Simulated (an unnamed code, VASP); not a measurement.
Ag: VASP beside the unnamed code

```
CELL_PARAMETERS angstrom
0.00000 2.02904 2.02904
2.02904 0.00000 2.02904
2.02904 2.02904 0.00000
ATOMIC_POSITIONS crystal
Ag 0.00000 0.00000 0.00000
```

Alike in both runs: task single point; functional PBEsol-based global hybrid with a share of 0.25 of exact exchange; k mesh 6 × 6 × 6; occupations fermi-dirac, width 0.05 eV; no spin polarisation.

|  | VASP | unnamed code |
| --- | --- | --- |
| version | VASP 6.6.1 | unnamed code |
| potentials or method | VASP PAW PBE potentials, release 64 (Ag) | unnamed-code PAW |
| plane-wave cutoff (eV) | 520 | 420 |
| valence electrons in the cell | 11 | 19 |

The unnamed code gave:

| Quantity | Value |
| --- | --- |
| gap on the k mesh at the Fermi level (eV) | none |
| pressure (GPa) | 1.7 |

Q: Which values does VASP return?

A: gap on the k mesh at the Fermi level (eV): none; pressure (GPa): 1.6.

VASP's potentials were made for PBE, not for PBEsol-based global hybrid. A gap of «none» marks a metal or a gap that the smearing closes. VASP's potentials hold 11 valence electrons a cell and the unnamed code's 19, so a difference there can come from the potentials and not from the codes.

The k mesh is coarse, so the values compare programs but aren't converged.

Cost of the runs:

|  | VASP | unnamed code |
| --- | --- | --- |
| wall time | not given | 5.9 s |
| run on | 1 core | 2 threads |
| processor | Intel Xeon Platinum 8488C (Sapphire Rapids) | Arm Neoverse V1 |
| launch command | `mpirun -np 1 vasp_std > vasp.out` | `dft run input.yaml --threads 2 --pin off --max-ram 5632MiB --backend cpu --events-out ev --progress --plain --runs-dir out` |

Each time is that of a single run on a shared host, so it is rough. A run may also have computed things that aren't shown. The unnamed code was a development build.
